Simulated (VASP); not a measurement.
# HfO2 in VASP: further runs, part 2 of 2

VASP 6.6.1.

## Step 4: Single point, PBE+D3(BJ)

This run uses another cell than the first one.

The input, INCAR:

```
PREC     = Accurate       # precision mode
ENCUT    = 520            # plane-wave cutoff, eV
EDIFF    = 1E-6           # SCF threshold, eV
ISMEAR   = 0              # smearing method
SIGMA    = 0.02           # smearing width, eV
LREAL    = F              # projectors in reciprocal space
LASPH    = T              # aspherical terms in the spheres
NELM     = 120            # most SCF steps
ALGO     = Normal         # electronic algorithm
ISIF     = 2              # what is computed and relaxed
LWAVE    = F              # write WAVECAR
LCHARG   = F              # write CHGCAR
LDIPOL   = T            
IDIPOL   = 3            
DIPOL    = 0.5 0.5 0.500
GGA      = PE             # functional
IVDW     = 12             # dispersion correction
NBANDS   = 18             # bands
GGA_COMPAT= F            
NELMDL   = -8
```

The input, KPOINTS:

```
Automatic mesh
0
Gamma
  12 12 1
```

The input, POSCAR:

```
HfO2
1.0
    3.3580000000      0.0000000000      0.0000000000
   -1.6790000000      2.9081133059      0.0000000000
    0.0000000000      0.0000000000     32.0000000000
Hf O
1 2
Direct
    0.0000000000      0.0000000000      0.5000000000
    0.3333333333      0.6666666667      0.5364375000
    0.3333333333      0.6666666667      0.4635625000
```

Potentials or basis: VASP PAW PBE potentials, release 64 (Hf_pv, O).

Run with:

```bash
$ cat potpaw_PBE.64/Hf_pv/POTCAR potpaw_PBE.64/O/POTCAR > POTCAR
$ mpirun -np 1 vasp_std > vasp.out
```

OUTCAR:

```text
PREC = Accurate
   ENCUT = 520
   EDIFF = 1E-6
   ISMEAR = 0
   LREAL = F
   LASPH = T
   NELM = 120
   ISIF = 2
   GGA = PE
   IVDW = 12
   NELMDL = -8
 IVDW          = 12

 ion  position               nearest neighbor table
   1  0.000  0.000  0.500-   2 2.26   3 2.26   2 2.26   3 2.26   2 2.26   3 2.26
   2  0.333  0.667  0.536-   1 2.26   1 2.26   1 2.26
   3  0.333  0.667  0.464-   1 2.26   1 2.26   1 2.26

  LATTYP: Found a hexagonal cell.
 ALAT       =     3.3580000000
 C/A-ratio  =     9.5294818344

  Lattice vectors:

 A1 = (   3.3580000000,   0.0000000000,   0.0000000000)
 A2 = (  -1.6790000000,   2.9081133059,   0.0000000000)
 A3 = (   0.0000000000,   0.0000000000,  32.0000000000)

Analysis of symmetry for initial positions (statically):
=====================================================================
 Subroutine PRICEL returns:
 Original cell was already a primitive cell.

 Routine SETGRP: Setting up the symmetry group for a
 hexagonal supercell.

 Subroutine GETGRP returns: Found 12 space group operations
 (whereof 12 operations were pure point group operations)
 out of a pool of 24 trial point group operations.

The static configuration has the point symmetry D_3h.

Analysis of symmetry for dynamics (positions and initial velocities):
=====================================================================
 Subroutine PRICEL returns:
 Original cell was already a primitive cell.

 Routine SETGRP: Setting up the symmetry group for a
 hexagonal supercell.

 Subroutine GETGRP returns: Found 12 space group operations
 (whereof 12 operations were pure point group operations)
 out of a pool of 24 trial point group operations.

The dynamic configuration has the point symmetry D_3h.

 Subroutine INISYM returns: Found 12 space group operations
 (whereof 12 operations are pure point group operations),
 and found     1 'primitive' translations

----------------------------------------------------------------------------------------

                                     Primitive cell

  volume of cell :     312.4942

  direct lattice vectors                    reciprocal lattice vectors
     3.358000000  0.000000000  0.000000000     0.297796307  0.171932778  0.000000000
    -1.679000000  2.908113306  0.000000000     0.000000000  0.343865556  0.000000000
     0.000000000  0.000000000 32.000000000     0.000000000  0.000000000  0.031250000

  length of vectors
     3.358000000  3.358000000 32.000000000     0.343865556  0.343865556  0.031250000

  position of ions in fractional coordinates (direct lattice)
     0.000000000  0.000000000  0.500000000
     0.333333333  0.666666667  0.536437500
     0.333333333  0.666666667  0.463562500

  ion indices of the primitive-cell ions
   primitive index   ion index
                 1           1
                 2           2
                 3           3

----------------------------------------------------------------------------------------

 KPOINTS: Automatic mesh

Automatic generation of k-mesh.
 Grid dimensions read from file:
[... 24 lines left out ...]
  0.166667  0.000000  0.000000      6.000000
  0.250000 -0.000000  0.000000      6.000000
  0.333333 -0.000000  0.000000      6.000000
  0.416667 -0.000000  0.000000      6.000000
[... 11 lines left out ...]
  0.333333  0.250000  0.000000     12.000000
  0.333333  0.333333  0.000000      2.000000
   k-points           NKPTS =     19   k-points in BZ     NKDIM =     19   number of bands    NBANDS=     18
   number of dos      NEDOS =    301   number of ions     NIONS =      3
   total plane-waves  NPLWV = 188160
   dimension x,y,z NGX =    28 NGY =   28 NGZ =  240
   dimension x,y,z NGXF=    56 NGYF=   56 NGZF=  480
   ions per type =               1   2
   NGX,Y,Z   is equivalent  to a cutoff of  13.86, 13.86, 12.47 a.u.
   NGXF,Y,Z  is equivalent  to a cutoff of  27.72, 27.72, 24.94 a.u.
 SYSTEM =  unknown system
   PREC   = accura    normal or accurate (medium, high low for compatibility)
   ISTART =      0    job   : 0-new  1-cont  2-samecut
   ICHARG =      2    charge: 1-file 2-atom 10-const
   ISPIN  =      1    spin polarized calculation?
   LNONCOLLINEAR =      F non collinear calculations
   LSORBIT =      F    spin-orbit coupling
   LASPH  =      T    aspherical Exc in radial PAW
   ENCUT  =  520.0 eV  38.22 Ry    6.18 a.u.   6.24  6.24 59.50*2*pi/ulx,y,z
   NELM   =    120;   NELMIN=  2; NELMDL= -8     # of ELM steps
   EDIFF  = 0.1E-05   stopping-criterion for ELM
   LREAL  =      F    real-space projection
   EDIFFG = 0.1E-04   stopping-criterion for IOM
   NSW    =      0    number of steps for IOM
   IBRION =     -1    ionic relax: 0-MD 1-quasi-New 2-CG
   NFREE  =      0    steps in history (QN), initial steepest desc. (CG)
   ISIF   =      2    stress and relaxation
   ISYM   =      2    0-nonsym 1-usesym 2-fastsym
   POTIM  = 0.5000    time-step for ionic-motion
   TEBEG  =    0.0;   TEEND  =   0.0 temperature during run
   PSTRESS=    0.0 pullay stress
   NELECT =      22.0000    total number of electrons
   NUPDOWN=      -1.0000    fix difference up-down
   EMIN   =  10.00;   EMAX   =-10.00  energy-range for DOS
   EFERMI =   0.00;   METHOD = LEGACY
   ISMEAR =     0;   SIGMA  =   0.02  broadening in eV -4-tet -1-fermi 0-gaus
   EFERMI_NEDOS =   21; number of points for ismear=-14 and -15
   IALGO  =     38    algorithm
   IMIX   =      4    mixing-type and parameters
     AMIX     =   0.40;   BMIX     =  1.00
     AMIX_MAG =   1.60;   BMIX_MAG =  1.00
  volume/ion in A,a.u.               =     104.16       702.94
  Fermi-wavevector in a.u.,A,eV,Ry     =   0.675982  1.277421  6.217203  0.456952
  Thomas-Fermi vector in A             =   1.753159
   LORBIT       =      0    0 simple, 1 ext, 2 COOP (PROOUT), +10 PAW based schemes
   GGA     = PE    functional components
   LHFCALC =     F    Hartree Fock is set to
   AEXX    =    0.0000 exact exchange contribution
   IVDW    =    12    specifies the selected vdW correction
   LEPSILON=     F    determine dielectric tensor
   LRPA    =     F    only Hartree local field effects (RPA)
 non-spin polarized calculation
 Gauss-broadening in eV      SIGMA  =   0.02
  energy-cutoff  :      520.00
  volume of cell :      312.49
 maximum number of plane-waves:      8471
 NGX is ok and might be reduce to    28
   NGX = 13   NGY = 13   NGZ =119

 dipolmoment           0.000000      0.000000      0.000000 electrons x Angstroem

 number of electron      22.0000007 magnetization

 dipolmoment           0.000000      0.000000     -0.000000 electrons x Angstroem

 Free energy of the ion-electron system (eV)
  ---------------------------------------------------
  ext. energy  EPLUGINS =         0.00000000
  ---------------------------------------------------
  free energy    TOTEN  =       -27.40389138 eV

  energy without entropy =      -27.40389138  energy(sigma->0) =      -27.40389138

 E-fermi :  -6.1006     XC(G=0):  -1.7884

 val. band max:       -6.2503525954   @ k =   0.1667   0.1667   0.0000
 cond. band min:      -4.7806510214   @ k =   0.3333   0.3333   0.0000
 fundamental gap:      1.4697015740
 Fermi energy:        -6.1006127761

 k-point     1 :       0.0000    0.0000    0.0000
  band No.  band energies     occupation
      1     -37.2506      2.00000
      2     -37.0599      2.00000
      3     -37.0599      2.00000
      4     -23.7549      2.00000
      5     -22.1601      2.00000
      6     -10.3089      2.00000
[... 376 lines left out ...]
      5     -22.4219      2.00000
      6     -10.1115      2.00000
[... 10 lines left out ...]
     17       4.4142      0.00000
     18       4.9699      0.00000

------------------------ aborting loop because EDIFF is reached ----------------------------------------

 vacuum level on the upper side and lower side of the slab       (xc-potential included)        -0.007        -0.007

 Edisp (eV)   -0.28919

 E8    (eV) :    -0.1310

  FORCE on cell =-STRESS in cart. coord.  units (eV):
  Direction    XX          YY          ZZ          XY          YZ          ZX
  --------------------------------------------------------------------------------------
  -------------------------------------------------------------------------------------
  Total      -9.35281    -9.35281    -1.66777     0.00000     0.00000     0.00000
  in kB     -47.95245   -47.95245    -8.55076     0.00000     0.00000     0.00000
  external pressure =      -34.82 kB  Pullay stress =        0.00 kB

 VOLUME and BASIS-vectors are now :
 -----------------------------------------------------------------------------
  energy-cutoff  :      520.00
  volume of cell :      312.49
      direct lattice vectors                 reciprocal lattice vectors
     3.358000000  0.000000000  0.000000000     0.297796307  0.171932778  0.000000000
    -1.679000000  2.908113306  0.000000000     0.000000000  0.343865556  0.000000000
     0.000000000  0.000000000 32.000000000     0.000000000  0.000000000  0.031250000

 POSITION                                       TOTAL-FORCE (eV/Angst)
 -----------------------------------------------------------------------------------
      0.00000      0.00000     16.00000         0.000000      0.000000      0.000000
     -0.00000      1.93874     17.16600        -0.000000      0.000000     -0.694389
     -0.00000      1.93874     14.83400         0.000000     -0.000000      0.694389
 -----------------------------------------------------------------------------------
    total drift:                               -0.000000      0.000000     -0.000000

  FREE ENERGIE OF THE ION-ELECTRON SYSTEM (eV)
  ---------------------------------------------------
  free  energy   TOTEN  =       -27.6930807804 eV

  energy  without entropy=      -27.6930807804  energy(sigma->0) =      -27.69308078

 vacuum level on the upper side and lower side of the slab         1.346         1.346
```

Run time: 2.9 min. Hardware: 1 thread of Intel Xeon 8481C, shared host; peak memory 0.48 GiB.

Results:

| Item | Value |
| --- | --- |
| Free energy | -27.6931 eV |
| Largest force | 0.694 eV/Å |
| Band gap on the k mesh | 1.47 eV (least direct gap 1.60 eV) |
| Dispersion energy per atom | -0.096 eV |

Forces in eV/Å, atoms in the order of the input:
```
Hf   0.000  0.000  0.000
O    0.000  0.000 -0.694
O    0.000  0.000  0.694
```

Levels at points of the mesh, in eV from the valence-band top:
| k point | band 8 | band 9 | band 10 | band 11 | band 12 | band 13 | band 14 | band 15 |
| --- | --- | --- | --- | --- | --- | --- | --- | --- |
| (0.00, 0.00, 0.00) | -3.23 | -1.95 | -1.95 | -0.12 | 2.50 | 3.97 | 5.01 | 5.01 |
| (0.50, 0.00, 0.00) | -2.80 | -2.80 | -2.08 | -0.04 | 1.88 | 4.50 | 5.11 | 5.53 |

Caveat: spin-orbit coupling is left out, which moves the levels of the heavy elements.

## Step 5: Single point, PBE+D3(BJ)

This run uses another cell than the first one.

The input, INCAR:

```
SYSTEM = HfO2
PREC = Accurate ; ENCUT = 520
EDIFF = 1E-6 ; ISMEAR = 0
SIGMA = 0.02 ; LREAL = .FALSE.
LASPH = .TRUE. ; NELM = 120
ALGO = Normal ; ISIF = 2
LWAVE = .FALSE. ; LCHARG = .TRUE.
LDIPOL = .TRUE. ; IDIPOL = 3
DIPOL = 0.5 0.5 0.500 ; GGA = PE
IVDW = 12 ; LELF = .TRUE.
LVHAR = .TRUE. ; LVACPOTAV = .TRUE.
NBANDS = 18 ; GGA_COMPAT = .FALSE.
NELMDL = -8
```

The input, KPOINTS:

```
regular mesh
0
G
  12 12 1
  0 0 0
```

The input, POSCAR:

```
HfO2
1.0
    3.3580000000      0.0000000000      0.0000000000
   -1.6790000000      2.9081133059      0.0000000000
    0.0000000000      0.0000000000     32.0000000000
Hf O
1 2
Direct
    0.0000000000      0.0000000000      0.5000000000
    0.3333333333      0.6666666667      0.5389687500
    0.3333333333      0.6666666667      0.4610312500
```

Run with:

```bash
$ cat potpaw_PBE.64/Hf_pv/POTCAR potpaw_PBE.64/O/POTCAR > POTCAR
$ mpirun -np 1 vasp_std > vasp.out
```

Wall time 3.4 min (1 thread of Intel Xeon 8481C, shared host); peak memory 0.51 GiB.

The run converged. Its results:

- Free energy: -27.4396 eV
- Largest force: 2.352 eV/Å
- Band gap on the k mesh: 1.71 eV (least direct gap 1.81 eV)
- Dispersion energy per atom: -0.096 eV

Forces in eV/Å, atoms in the order of the input:
```
Hf   0.000  0.000  0.000
O    0.000  0.000 -2.352
O    0.000  0.000  2.352
```

Levels at points of the mesh, in eV from the valence-band top:
```
           k point  band 8  band 9  band 10  band 11  band 12  band 13  band 14  band 15
(0.00, 0.00, 0.00)   -2.55   -1.49    -1.49    -0.08     2.71     4.01     4.78     4.78
(0.50, 0.00, 0.00)   -2.40   -2.33    -1.54    -0.07     1.97     4.88     5.22     5.70
```

Caveat: spin-orbit coupling is left out, which moves the levels of the heavy elements.

## Step 6: Overview

```tsv
cell	gap on the mesh (eV)	largest force (eV/Å)
a = 2.860, b = 2.860, c = 32.000 Å, angles 90.0, 90.0, 120.0°, 3 atoms, atomic positions A	2.21	6.67
a = 2.860, b = 2.860, c = 32.000 Å, angles 90.0, 90.0, 120.0°, 3 atoms, atomic positions B	2.39	1.62
a = 3.358, b = 3.358, c = 32.000 Å, angles 90.0, 90.0, 120.0°, 3 atoms, atomic positions B	1.47	0.69
a = 3.358, b = 3.358, c = 32.000 Å, angles 90.0, 90.0, 120.0°, 3 atoms, atomic positions C	1.71	2.35
```

Alike in all rows: task single point; level PBE+D3(BJ); potentials or basis VASP PAW PBE potentials, release 64 (Hf_pv, O); no spin polarisation; k mesh 12 × 12 × 1; cutoff (eV) 520; smearing gaussian 0.02 eV.

Caveats: spin-orbit coupling is left out, which moves the levels of the heavy elements.

Absolute energies hang on the potentials; compare differences alone.
